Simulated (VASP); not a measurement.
# H2 in VASP: relaxation of the atoms with PBE

Aim: the relaxation of the atoms of H2 with PBE.

Program: VASP 6.6.1. These are calculated values, not measurements. Logs are shortened: lines on timing, memory, paths and dates and some standing lists are left out, and cuts for length are marked.

## 1. The cell of the first run

The cell holds a molecule in a box, 2 atoms: a = 11.000 Å, b = 11.500 Å, c = 12.000 Å, α = 90.00°, β = 90.00°, γ = 90.00°.

## 2. Relaxation of the atoms, PBE

File INCAR:

```
PREC = Accurate ; ENCUT = 450
EDIFF = 1E-7 ; ISMEAR = 0
SIGMA = 0.01 ; LREAL = False
LASPH = True ; NELM = 120
ALGO = Normal ; ISIF = 2
LWAVE = False ; LCHARG = False
GGA = PE ; IBRION = 2
NSW = 80 ; EDIFFG = -0.01
GGA_COMPAT = False ; NELMIN = 4
NELMDL = -8
```

File KPOINTS:

```
Automatic mesh
0
Gamma
  1 1 1
```

File POSCAR:

```
H
1.0
   11.0000000000      0.0000000000      0.0000000000
    0.0000000000     11.5000000000      0.0000000000
    0.0000000000      0.0000000000     12.0000000000
H
2
Direct
    0.5000000000      0.5000000000      0.4690000000
    0.5000000000      0.5000000000      0.5310000000
```

Potentials or basis: VASP PAW PBE potentials, release 64 (H).

Run with:

```
cat potpaw_PBE.64/H/POTCAR > POTCAR
mpirun -np 1 vasp_gam > vasp.out
```

OUTCAR:

```text
PREC = Accurate
   ENCUT = 450
   EDIFF = 1E-7
   ISMEAR = 0
   LREAL = False
   LASPH = True
   NELM = 120
   ISIF = 2
   GGA = PE
   IBRION = 2
   NSW = 80
   EDIFFG = -0.01
   NELMIN = 4
   NELMDL = -8

 ion  position               nearest neighbor table
   1  0.500  0.500  0.469-   2 0.74
   2  0.500  0.500  0.531-   1 0.74

  LATTYP: Found a simple orthorhombic cell.
 ALAT       =    11.0000000000
 B/A-ratio  =     1.0454545455
 C/A-ratio  =     1.0909090909

  Lattice vectors:

 A1 = (  11.0000000000,   0.0000000000,   0.0000000000)
 A2 = (   0.0000000000,  11.5000000000,   0.0000000000)
 A3 = (   0.0000000000,   0.0000000000,  12.0000000000)

Analysis of symmetry for initial positions (statically):
=====================================================================
 Subroutine PRICEL returns:
 Original cell was already a primitive cell.

 Routine SETGRP: Setting up the symmetry group for a
 simple orthorhombic supercell.

 Subroutine GETGRP returns: Found  8 space group operations
 (whereof  8 operations were pure point group operations)
 out of a pool of  8 trial point group operations.

The static configuration has the point symmetry D_2h.

Analysis of symmetry for dynamics (positions and initial velocities):
=====================================================================
 Subroutine PRICEL returns:
 Original cell was already a primitive cell.

 Routine SETGRP: Setting up the symmetry group for a
 simple orthorhombic supercell.

 Subroutine GETGRP returns: Found  8 space group operations
 (whereof  8 operations were pure point group operations)
 out of a pool of  8 trial point group operations.

The dynamic configuration has the point symmetry D_2h.

 Subroutine INISYM returns: Found  8 space group operations
 (whereof  8 operations are pure point group operations),
 and found     1 'primitive' translations

----------------------------------------------------------------------------------------

                                     Primitive cell

  volume of cell :    1518.0000

  direct lattice vectors                    reciprocal lattice vectors
    11.000000000  0.000000000  0.000000000     0.090909091  0.000000000  0.000000000
     0.000000000 11.500000000  0.000000000     0.000000000  0.086956522  0.000000000
     0.000000000  0.000000000 12.000000000     0.000000000  0.000000000  0.083333333

  length of vectors
    11.000000000 11.500000000 12.000000000     0.090909091  0.086956522  0.083333333

  position of ions in fractional coordinates (direct lattice)
     0.500000000  0.500000000  0.469000000
     0.500000000  0.500000000  0.531000000

  ion indices of the primitive-cell ions
   primitive index   ion index
                 1           1
                 2           2

----------------------------------------------------------------------------------------

 KPOINTS: Automatic mesh

Automatic generation of k-mesh.
 Grid dimensions read from file:
 generate k-points for:    1    1    1

 Generating k-lattice:

  Cartesian coordinates                     Fractional coordinates (reciprocal lattice)
     0.090909091  0.000000000  0.000000000     1.000000000  0.000000000  0.000000000
     0.000000000  0.086956522  0.000000000     0.000000000  1.000000000  0.000000000
     0.000000000  0.000000000  0.083333333     0.000000000  0.000000000  1.000000000

  Length of vectors
     0.090909091  0.086956522  0.083333333

  Shift w.r.t. Gamma in fractional coordinates (k-lattice)
     0.000000000  0.000000000  0.000000000

 Subroutine IBZKPT returns following result:
 ===========================================

 Found      1 irreducible k-points:

 Following reciprocal coordinates:
            Coordinates               Weight
  0.000000  0.000000  0.000000      1.000000
   k-points           NKPTS =      1   k-points in BZ     NKDIM =      1   number of bands    NBANDS=      5
   number of dos      NEDOS =    301   number of ions     NIONS =      2
   total plane-waves  NPLWV = 537600
   dimension x,y,z NGX =    80 NGY =   80 NGZ =   84
   dimension x,y,z NGXF=   160 NGYF=  160 NGZF=  168
   ions per type =               2
   NGX,Y,Z   is equivalent  to a cutoff of  12.09, 11.56, 11.64 a.u.
   NGXF,Y,Z  is equivalent  to a cutoff of  24.18, 23.13, 23.27 a.u.
 SYSTEM =  unknown system
   PREC   = accura    normal or accurate (medium, high low for compatibility)
   ISTART =      0    job   : 0-new  1-cont  2-samecut
   ICHARG =      2    charge: 1-file 2-atom 10-const
   ISPIN  =      1    spin polarized calculation?
   LNONCOLLINEAR =      F non collinear calculations
   LSORBIT =      F    spin-orbit coupling
   LASPH  =      T    aspherical Exc in radial PAW
   ENCUT  =  450.0 eV  33.07 Ry    5.75 a.u.  19.03 19.89 20.76*2*pi/ulx,y,z
   NELM   =    120;   NELMIN=  4; NELMDL= -8     # of ELM steps
   EDIFF  = 0.1E-06   stopping-criterion for ELM
   LREAL  =      F    real-space projection
   EDIFFG = -.1E-01   stopping-criterion for IOM
   NSW    =     80    number of steps for IOM
   IBRION =      2    ionic relax: 0-MD 1-quasi-New 2-CG
   NFREE  =      1    steps in history (QN), initial steepest desc. (CG)
   ISIF   =      2    stress and relaxation
   ISYM   =      2    0-nonsym 1-usesym 2-fastsym
   POTIM  = 0.5000    time-step for ionic-motion
   TEBEG  =    0.0;   TEEND  =   0.0 temperature during run
   PSTRESS=    0.0 pullay stress
   NELECT =       2.0000    total number of electrons
   NUPDOWN=      -1.0000    fix difference up-down
   EMIN   =  10.00;   EMAX   =-10.00  energy-range for DOS
   EFERMI =   0.00;   METHOD = LEGACY
   ISMEAR =     0;   SIGMA  =   0.01  broadening in eV -4-tet -1-fermi 0-gaus
   EFERMI_NEDOS =   21; number of points for ismear=-14 and -15
   IALGO  =     38    algorithm
   IMIX   =      4    mixing-type and parameters
     AMIX     =   0.40;   BMIX     =  1.00
     AMIX_MAG =   1.60;   BMIX_MAG =  1.00
  volume/ion in A,a.u.               =     759.00      5121.98
  Fermi-wavevector in a.u.,A,eV,Ry     =   0.179471  0.339151  0.438241  0.032210
  Thomas-Fermi vector in A             =   0.903340
   LORBIT       =      0    0 simple, 1 ext, 2 COOP (PROOUT), +10 PAW based schemes
   GGA     = PE    functional components
   LHFCALC =     F    Hartree Fock is set to
   AEXX    =    0.0000 exact exchange contribution
   IVDW    =     0    specifies the selected vdW correction
   LEPSILON=     F    determine dielectric tensor
   LRPA    =     F    only Hartree local field effects (RPA)
 conjugate gradient relaxation of ions
 non-spin polarized calculation
 Gauss-broadening in eV      SIGMA  =   0.01
  energy-cutoff  :      450.00
  volume of cell :     1518.00
 maximum number of plane-waves:     16453
 NGX is ok and might be reduce to    80

--------------------------------------- Ionic step        1  -------------------------------------------

 number of electron       2.0000002 magnetization

 Free energy of the ion-electron system (eV)
  ---------------------------------------------------
  ext. energy  EPLUGINS =         0.00000000
  ---------------------------------------------------
  free energy    TOTEN  =        -6.76697585 eV

  energy without entropy =       -6.76697585  energy(sigma->0) =       -6.76697585

------------------------ aborting loop because EDIFF is reached ----------------------------------------

  FORCE on cell =-STRESS in cart. coord.  units (eV):
  Direction    XX          YY          ZZ          XY          YZ          ZX
  --------------------------------------------------------------------------------------
  -------------------------------------------------------------------------------------
  Total       -0.0682538     -0.0682613      0.0751343      0.0000000      0.0000000      0.0000000
  in kB       -0.0720386     -0.0720466      0.0793007      0.0000000      0.0000000      0.0000000
  external PRESSURE =      -0.0215948 kB  Pullay stress =       0.0000000 kB

 VOLUME and BASIS-vectors are now :
 -----------------------------------------------------------------------------
  energy-cutoff  :      450.00
  volume of cell :     1518.00
      direct lattice vectors                 reciprocal lattice vectors
    11.000000000  0.000000000  0.000000000     0.090909091  0.000000000  0.000000000
     0.000000000 11.500000000  0.000000000     0.000000000  0.086956522  0.000000000
     0.000000000  0.000000000 12.000000000     0.000000000  0.000000000  0.083333333

 POSITION                                       TOTAL-FORCE (eV/Angst)
 -----------------------------------------------------------------------------------
      5.50000      5.75000      5.62800         0.000000      0.000000     -0.220073
      5.50000      5.75000      6.37200         0.000000     -0.000000      0.220073
 -----------------------------------------------------------------------------------
    total drift:                                0.000000      0.000000      0.000000

  FREE ENERGIE OF THE ION-ELECTRON SYSTEM (eV)
  ---------------------------------------------------
  free  energy   TOTEN  =        -6.7669758460 eV

  energy  without entropy=       -6.7669758460  energy(sigma->0) =       -6.76697585

--------------------------------------- Ionic step        2  -------------------------------------------

 number of electron       2.0000000 magnetization

------------------------ aborting loop because EDIFF is reached ----------------------------------------

  FORCE on cell =-STRESS in cart. coord.  units (eV):
  Direction    XX          YY          ZZ          XY          YZ          ZX
  --------------------------------------------------------------------------------------
  -------------------------------------------------------------------------------------
  Total       -0.0671783     -0.0671780     -0.4592829      0.0000000      0.0000000      0.0000000
  in kB       -0.0709036     -0.0709032     -0.4847514      0.0000000      0.0000000      0.0000000
  external PRESSURE =      -0.2088527 kB  Pullay stress =       0.0000000 kB

 VOLUME and BASIS-vectors are now :
 -----------------------------------------------------------------------------
  energy-cutoff  :      450.00
  volume of cell :     1518.00
      direct lattice vectors                 reciprocal lattice vectors
    11.000000000  0.000000000  0.000000000     0.090909091  0.000000000  0.000000000
     0.000000000 11.500000000  0.000000000     0.000000000  0.086956522  0.000000000
     0.000000000  0.000000000 12.000000000     0.000000000  0.000000000  0.083333333

 POSITION                                       TOTAL-FORCE (eV/Angst)
 -----------------------------------------------------------------------------------
      5.50000      5.75000      5.61738         0.000000      0.000000      0.487585
      5.50000      5.75000      6.38262         0.000000      0.000000     -0.487585
 -----------------------------------------------------------------------------------
    total drift:                                0.000000     -0.000000      0.000000

  FREE ENERGIE OF THE ION-ELECTRON SYSTEM (eV)
  ---------------------------------------------------
  free  energy   TOTEN  =        -6.7639628979 eV

  energy  without entropy=       -6.7639628979  energy(sigma->0) =       -6.76396290

--------------------------------------- Ionic step        3  -------------------------------------------

 number of electron       2.0000001 magnetization

 Free energy of the ion-electron system (eV)
  ---------------------------------------------------
  ext. energy  EPLUGINS =         0.00000000
  ---------------------------------------------------
  free energy    TOTEN  =        -6.76766372 eV

  energy without entropy =       -6.76766372  energy(sigma->0) =       -6.76766372

 E-fermi : -10.2470     XC(G=0):  -0.2527

 val. band max:      -10.3130007028   @ k =   0.0000   0.0000   0.0000
 cond. band min:      -0.1212164486   @ k =   0.0000   0.0000   0.0000
 fundamental gap:     10.1917842543
 Fermi energy:       -10.2470145075

 k-point     1 :       0.0000    0.0000    0.0000
  band No.  band energies     occupation
      1     -10.3130      2.00000
      2      -0.1212      0.00000
      3       0.2754      0.00000
      4       0.7692      0.00000
      5       0.8396      0.00000

------------------------ aborting loop because EDIFF is reached ----------------------------------------

  FORCE on cell =-STRESS in cart. coord.  units (eV):
  Direction    XX          YY          ZZ          XY          YZ          ZX
  --------------------------------------------------------------------------------------
  -------------------------------------------------------------------------------------
  Total       -0.0679316     -0.0679385     -0.0880701      0.0000000      0.0000000      0.0000000
  in kB       -0.0716986     -0.0717059     -0.0929538      0.0000000      0.0000000      0.0000000
  external PRESSURE =      -0.0787861 kB  Pullay stress =       0.0000000 kB

 VOLUME and BASIS-vectors are now :
 -----------------------------------------------------------------------------
  energy-cutoff  :      450.00
  volume of cell :     1518.00
      direct lattice vectors                 reciprocal lattice vectors
    11.000000000  0.000000000  0.000000000     0.090909091  0.000000000  0.000000000
     0.000000000 11.500000000  0.000000000     0.000000000  0.086956522  0.000000000
     0.000000000  0.000000000 12.000000000     0.000000000  0.000000000  0.083333333

 POSITION                                       TOTAL-FORCE (eV/Angst)
 -----------------------------------------------------------------------------------
      5.50000      5.75000      5.62485         0.000000     -0.000000      0.000062
      5.50000      5.75000      6.37515         0.000000      0.000000     -0.000062
 -----------------------------------------------------------------------------------
    total drift:                                0.000000     -0.000000      0.000000

  FREE ENERGIE OF THE ION-ELECTRON SYSTEM (eV)
  ---------------------------------------------------
  free  energy   TOTEN  =        -6.7676637238 eV

  energy  without entropy=       -6.7676637238  energy(sigma->0) =       -6.76766372

 reached required accuracy - stopping structural energy minimisation
```

Wall time 3 min (1 thread of Intel Xeon 8481C, shared host); peak memory 0.95 GiB.

What came out:

```yaml
Free_energy: -6.7677 eV
Energy_gained_by_relaxing: 0.3 meV/atom
Ionic_steps: 3
Gap_between_the_frontier_levels: 10.19 eV
```

The path:
```csv
step,energy change (eV),largest force (eV/Å),pressure (GPa)
1,0.0000,0.2201,0.00
2,0.0030,0.4876,-0.02
3,-0.0007,0.0001,-0.01
```

Final structure:
```cif
data_structure
_symmetry_space_group_name_H-M 'P 1'
_symmetry_Int_Tables_number 1
_cell_length_a 11.0000
_cell_length_b 11.5000
_cell_length_c 12.0000
_cell_angle_alpha 90.000
_cell_angle_beta 90.000
_cell_angle_gamma 90.000
_cell_volume 1518.00
loop_
_atom_site_label
_atom_site_type_symbol
_atom_site_fract_x
_atom_site_fract_y
_atom_site_fract_z
_atom_site_occupancy
H1 H 0.50000 0.50000 0.46874 1
H2 H 0.50000 0.50000 0.53126 1
```
